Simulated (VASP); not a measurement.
# B2Ru3 (P6_3/mmc) in VASP: single point with PBE

Aim: the single point of B2Ru3 with PBE.

Everything below comes from runs of VASP 6.6.1. Logs are shortened: lines on timing, memory, paths and dates and some standing lists are left out, and cuts for length are marked.

## Step 1: The cell of the first run

The structure is hexagonal, space group P6_3/mmc (No. 194). The conventional cell has a = 2.828 Å, b = 2.828 Å, c = 15.898 Å, α = 90.00°, β = 90.00°, γ = 120.00°. Within 3.0 Å of B (site symmetry 3m) lie 6 Ru at 2.16 to 2.19 Å and 7 B at 2.83 to 2.90 Å. Ru (site symmetry 3m) has 3 B at 2.16 Å and 10 Ru at 2.75 to 2.87 Å within 2.9 Å. Within 2.9 Å of Ru (site symmetry -6m2) lie 6 B at 2.19 Å and 8 Ru at 2.83 to 2.87 Å.

## Step 2: Single point, PBE

INCAR

```
  ALGO = Normal
  EDIFF = 1E-6
  ENCUT = 500
  GGA = PE
  GGA_COMPAT = F
  ISIF = 2
  ISMEAR = 0
  LASPH = T
  LCHARG = F
  LREAL = F
  LWAVE = F
  NBANDS = 59
  NELM = 120
  PREC = Accurate
  SIGMA = 0.2
```

KPOINTS

```
k-points
0
Gamma
  6 6 1
```

POSCAR

```
B2Ru3
1.0
    2.8284641741      0.0000000000      0.0000000000
   -1.4142320871      2.4495218285      0.0000000000
    0.0000000000      0.0000000000     15.8980630889
B Ru
4 6
Direct
    0.0000000000      0.0000000000      0.3413537390
    0.0000000000      0.0000000000      0.1586462610
    0.0000000000      0.0000000000      0.8413537390
    0.0000000000      0.0000000000      0.6586462610
    0.3333333333      0.6666666667      0.4302239686
    0.3333333333      0.6666666667      0.2500000000
    0.3333333333      0.6666666667      0.0697760314
    0.6666666667      0.3333333333      0.7500000000
    0.6666666667      0.3333333333      0.9302239686
    0.6666666667      0.3333333333      0.5697760314
```

Potentials or basis: VASP PAW PBE potentials, release 64 (B, Ru_pv).

On the command line:

```sh
cat potpaw_PBE.64/B/POTCAR potpaw_PBE.64/Ru_pv/POTCAR > POTCAR
mpirun -np 1 vasp_std > vasp.out
```

OUTCAR:

```text
EDIFF = 1E-6
   ENCUT = 500
   GGA = PE
   ISIF = 2
   ISMEAR = 0
   LASPH = T
   LREAL = F
   NELM = 120
   PREC = Accurate

 ion  position               nearest neighbor table
   1  0.000  0.000  0.341-   5 2.16   5 2.16   5 2.16   6 2.19   6 2.19   6 2.19
   2  0.000  0.000  0.159-   7 2.16   7 2.16   7 2.16   6 2.19   6 2.19   6 2.19
   3  0.000  0.000  0.841-   9 2.16   9 2.16   9 2.16   8 2.19   8 2.19   8 2.19
   4  0.000  0.000  0.659-  10 2.16  10 2.16  10 2.16   8 2.19   8 2.19   8 2.19
   5  0.333  0.667  0.430-   1 2.16   1 2.16   1 2.16  10 2.75  10 2.75  10 2.75   6 2.87
   6  0.333  0.667  0.250-   1 2.19   2 2.19   1 2.19   2 2.19   1 2.19   2 2.19   5 2.87   7 2.87

   7  0.333  0.667  0.070-   2 2.16   2 2.16   2 2.16   9 2.75   9 2.75   9 2.75   6 2.87
   8  0.667  0.333  0.750-   3 2.19   4 2.19   3 2.19   4 2.19   3 2.19   4 2.19   9 2.87  10 2.87

   9  0.667  0.333  0.930-   3 2.16   3 2.16   3 2.16   7 2.75   7 2.75   7 2.75   8 2.87
  10  0.667  0.333  0.570-   4 2.16   4 2.16   4 2.16   5 2.75   5 2.75   5 2.75   8 2.87

  LATTYP: Found a hexagonal cell.
 ALAT       =     2.8284641741
 C/A-ratio  =     5.6207404833

  Lattice vectors:

 A1 = (   2.8284641741,   0.0000000000,   0.0000000000)
 A2 = (  -1.4142320871,   2.4495218285,   0.0000000000)
 A3 = (   0.0000000000,   0.0000000000,  15.8980630889)

Analysis of symmetry for initial positions (statically):
=====================================================================
 Subroutine PRICEL returns:
 Original cell was already a primitive cell.

 Routine SETGRP: Setting up the symmetry group for a
 hexagonal supercell.

 Subroutine GETGRP returns: Found 24 space group operations
 (whereof 12 operations were pure point group operations)
 out of a pool of 24 trial point group operations.

The static configuration has the point symmetry D_3d.
 The point group associated with its full space group is D_6h.

Analysis of symmetry for dynamics (positions and initial velocities):
=====================================================================
 Subroutine PRICEL returns:
 Original cell was already a primitive cell.

 Routine SETGRP: Setting up the symmetry group for a
 hexagonal supercell.

 Subroutine GETGRP returns: Found 24 space group operations
 (whereof 12 operations were pure point group operations)
 out of a pool of 24 trial point group operations.

The dynamic configuration has the point symmetry D_3d.
 The point group associated with its full space group is D_6h.

 Subroutine INISYM returns: Found 24 space group operations
 (whereof 12 operations are pure point group operations),
 and found     1 'primitive' translations

----------------------------------------------------------------------------------------

                                     Primitive cell

  volume of cell :     110.1479

  direct lattice vectors                    reciprocal lattice vectors
     2.828464174  0.000000000  0.000000000     0.353548759  0.204121471  0.000000000
    -1.414232087  2.449521828  0.000000000     0.000000000  0.408242943  0.000000000
     0.000000000  0.000000000 15.898063089     0.000000000  0.000000000  0.062900744

  length of vectors
     2.828464174  2.828464174 15.898063089     0.408242943  0.408242943  0.062900744

  position of ions in fractional coordinates (direct lattice)
     0.000000000  0.000000000  0.341353739
     0.000000000  0.000000000  0.158646261
     0.000000000  0.000000000  0.841353739
     0.000000000  0.000000000  0.658646261
     0.333333333  0.666666667  0.430223969
     0.333333333  0.666666667  0.250000000
     0.333333333  0.666666667  0.069776031
     0.666666667  0.333333333  0.750000000
     0.666666667  0.333333333  0.930223969
     0.666666667  0.333333333  0.569776031

  ion indices of the primitive-cell ions
   primitive index   ion index
                 1           1
                 2           2
                 3           3
                 4           4
                 5           5
                 6           6
                 7           7
                 8           8
                 9           9
                10          10

----------------------------------------------------------------------------------------

 KPOINTS: k-points

Automatic generation of k-mesh.
 Grid dimensions read from file:
 generate k-points for:    6    6    1

 Generating k-lattice:

  Cartesian coordinates                     Fractional coordinates (reciprocal lattice)
     0.058924793  0.034020245  0.000000000     0.166666667 -0.000000000  0.000000000
     0.000000000  0.068040490  0.000000000     0.000000000  0.166666667  0.000000000
     0.000000000  0.000000000  0.062900744     0.000000000  0.000000000  1.000000000

  Length of vectors
     0.068040490  0.068040490  0.062900744

  Shift w.r.t. Gamma in fractional coordinates (k-lattice)
     0.000000000  0.000000000  0.000000000

 Subroutine IBZKPT returns following result:
 ===========================================

 Found      7 irreducible k-points:

 Following reciprocal coordinates:
            Coordinates               Weight
  0.000000  0.000000  0.000000      1.000000
  0.166667 -0.000000  0.000000      6.000000
  0.333333 -0.000000  0.000000      6.000000
  0.500000 -0.000000  0.000000      3.000000
  0.166667  0.166667  0.000000      6.000000
  0.333333  0.166667  0.000000     12.000000
  0.333333  0.333333  0.000000      2.000000
   k-points           NKPTS =      7   k-points in BZ     NKDIM =      7   number of bands    NBANDS=     59
   number of dos      NEDOS =    301   number of ions     NIONS =     10
   total plane-waves  NPLWV =  69120
   dimension x,y,z NGX =    24 NGY =   24 NGZ =  120
   dimension x,y,z NGXF=    48 NGYF=   48 NGZF=  240
   ions per type =               4   6
   NGX,Y,Z   is equivalent  to a cutoff of  14.11, 14.11, 12.55 a.u.
   NGXF,Y,Z  is equivalent  to a cutoff of  28.21, 28.21, 25.10 a.u.
 SYSTEM =  unknown system
   PREC   = accura    normal or accurate (medium, high low for compatibility)
   ISTART =      0    job   : 0-new  1-cont  2-samecut
   ICHARG =      2    charge: 1-file 2-atom 10-const
   ISPIN  =      1    spin polarized calculation?
   LNONCOLLINEAR =      F non collinear calculations
   LSORBIT =      F    spin-orbit coupling
   LASPH  =      T    aspherical Exc in radial PAW
   ENCUT  =  500.0 eV  36.75 Ry    6.06 a.u.   5.16  5.16 28.99*2*pi/ulx,y,z
   NELM   =    120;   NELMIN=  2; NELMDL= -5     # of ELM steps
   EDIFF  = 0.1E-05   stopping-criterion for ELM
   LREAL  =      F    real-space projection
   EDIFFG = 0.1E-04   stopping-criterion for IOM
   NSW    =      0    number of steps for IOM
   IBRION =     -1    ionic relax: 0-MD 1-quasi-New 2-CG
   NFREE  =      0    steps in history (QN), initial steepest desc. (CG)
   ISIF   =      2    stress and relaxation
   ISYM   =      2    0-nonsym 1-usesym 2-fastsym
   POTIM  = 0.5000    time-step for ionic-motion
   TEBEG  =    0.0;   TEEND  =   0.0 temperature during run
   PSTRESS=    0.0 pullay stress
   NELECT =      96.0000    total number of electrons
   NUPDOWN=      -1.0000    fix difference up-down
   EMIN   =  10.00;   EMAX   =-10.00  energy-range for DOS
   EFERMI =   0.00;   METHOD = LEGACY
   ISMEAR =     0;   SIGMA  =   0.20  broadening in eV -4-tet -1-fermi 0-gaus
   EFERMI_NEDOS =   21; number of points for ismear=-14 and -15
   IALGO  =     38    algorithm
   IMIX   =      4    mixing-type and parameters
     AMIX     =   0.40;   BMIX     =  1.00
     AMIX_MAG =   1.60;   BMIX_MAG =  1.00
  volume/ion in A,a.u.               =      11.01        74.33
  Fermi-wavevector in a.u.,A,eV,Ry     =   1.563771  2.955099 33.271414  2.445380
  Thomas-Fermi vector in A             =   2.666493
   LORBIT       =      0    0 simple, 1 ext, 2 COOP (PROOUT), +10 PAW based schemes
   GGA     = PE    functional components
   LHFCALC =     F    Hartree Fock is set to
   AEXX    =    0.0000 exact exchange contribution
   IVDW    =     0    specifies the selected vdW correction
   LEPSILON=     F    determine dielectric tensor
   LRPA    =     F    only Hartree local field effects (RPA)
 non-spin polarized calculation
 Gauss-broadening in eV      SIGMA  =   0.20
  energy-cutoff  :      500.00
  volume of cell :      110.15
 maximum number of plane-waves:      2814
 NGX is ok and might be reduce to    24

 number of electron      95.9999997 magnetization

 Free energy of the ion-electron system (eV)
  ---------------------------------------------------
  ext. energy  EPLUGINS =         0.00000000
  ---------------------------------------------------
  free energy    TOTEN  =       -83.65171212 eV

  energy without entropy =      -83.48086570  energy(sigma->0) =      -83.56628891

 E-fermi :  11.0496     XC(G=0): -13.5380

 val. band max:       11.0469400094   @ k =   0.1667  -0.0000   0.0000
 cond. band min:      11.0809035001   @ k =   0.1667   0.1667   0.0000
 fundamental gap:      0.0339634906
 Fermi energy:        11.0496081217

 k-point     1 :       0.0000    0.0000    0.0000
  band No.  band energies     occupation
      1     -32.1838      2.00000
      2     -32.0964      2.00000
      3     -32.0699      2.00000
      4     -31.9459      2.00000
      5     -31.6846      2.00000
      6     -31.6841      2.00000
[... 51 lines left out ...]
     58      13.4643      0.00000
     59      17.6381      0.00000

 k-point     2 :       0.1667   -0.0000    0.0000
  band No.  band energies     occupation
      1     -32.1537      2.00000
      2     -32.0782      2.00000
      3     -32.0357      2.00000
      4     -31.9223      2.00000
      5     -31.8156      2.00000
      6     -31.8141      2.00000
[... 299 lines left out ...]
     58      14.9448      0.00000
     59      15.1698      0.00000

 k-point     7 :       0.3333    0.3333    0.0000
  band No.  band energies     occupation
      1     -32.0536      2.00000
      2     -32.0525      2.00000
      3     -32.0447      2.00000
      4     -32.0447      2.00000
      5     -32.0307      2.00000
      6     -32.0307      2.00000
[... 51 lines left out ...]
     58      15.8144      0.00000
     59      15.8144      0.00000

------------------------ aborting loop because EDIFF is reached ----------------------------------------

  FORCE on cell =-STRESS in cart. coord.  units (eV):
  Direction    XX          YY          ZZ          XY          YZ          ZX
  --------------------------------------------------------------------------------------
  -------------------------------------------------------------------------------------
  Total        0.1501766      0.1501766      0.1802587     -0.0000000     -0.0000000      0.0000000
  in kB        2.1844229      2.1844229      2.6219868     -0.0000000     -0.0000000      0.0000000
  external PRESSURE =       2.3302775 kB  Pullay stress =       0.0000000 kB

 VOLUME and BASIS-vectors are now :
 -----------------------------------------------------------------------------
  energy-cutoff  :      500.00
  volume of cell :      110.15
      direct lattice vectors                 reciprocal lattice vectors
     2.828464174  0.000000000  0.000000000     0.353548759  0.204121471  0.000000000
    -1.414232087  2.449521828  0.000000000     0.000000000  0.408242943  0.000000000
     0.000000000  0.000000000 15.898063089     0.000000000  0.000000000  0.062900744

 POSITION                                       TOTAL-FORCE (eV/Angst)
 -----------------------------------------------------------------------------------
      0.00000      0.00000      5.42686         0.000000      0.000000      0.016696
      0.00000      0.00000      2.52217         0.000000      0.000000     -0.016696
      0.00000      0.00000     13.37589         0.000000     -0.000000      0.016696
      0.00000      0.00000     10.47120         0.000000     -0.000000     -0.016696
     -0.00000      1.63301      6.83973         0.000000     -0.000000     -0.014802
     -0.00000      1.63301      3.97452        -0.000000      0.000000     -0.000000
     -0.00000      1.63301      1.10930        -0.000000      0.000000      0.014802
      1.41423      0.81651     11.92355         0.000000     -0.000000     -0.000000
      1.41423      0.81651     14.78876        -0.000000     -0.000000     -0.014802
      1.41423      0.81651      9.05834         0.000000      0.000000      0.014802
 -----------------------------------------------------------------------------------
    total drift:                                0.000000      0.000000      0.000000

  FREE ENERGIE OF THE ION-ELECTRON SYSTEM (eV)
  ---------------------------------------------------
  free  energy   TOTEN  =       -83.6517121198 eV

  energy  without entropy=      -83.4808656996  energy(sigma->0) =      -83.56628891
```

Run time: 70 s. Hardware: 1 thread of Intel Xeon 8481C, shared host; peak memory 0.24 GiB.

What came out:

| Property | Result |
| --- | --- |
| Free energy | -83.6517 eV |
| Pressure | 0.2 GPa |
| Largest force | 0.017 eV/Å |
| Band gap on the k mesh | zero (bands 48 and 49 overlap by 1.83 eV) |

Forces on the atoms (eV/Å):
```
B    0.000  0.000  0.017
B    0.000  0.000 -0.017
B    0.000  0.000  0.017
B    0.000  0.000 -0.017
Ru   0.000  0.000 -0.015
Ru   0.000  0.000  0.000
Ru   0.000  0.000  0.015
Ru   0.000  0.000  0.000
Ru   0.000  0.000 -0.015
Ru   0.000  0.000  0.015
```

Caveat: the k points lie up to 0.43 Å⁻¹ apart, too coarse for converged energies and pressures of a metal.

The gap in the log of VASP goes by the Fermi energy; the results here count the filled bands.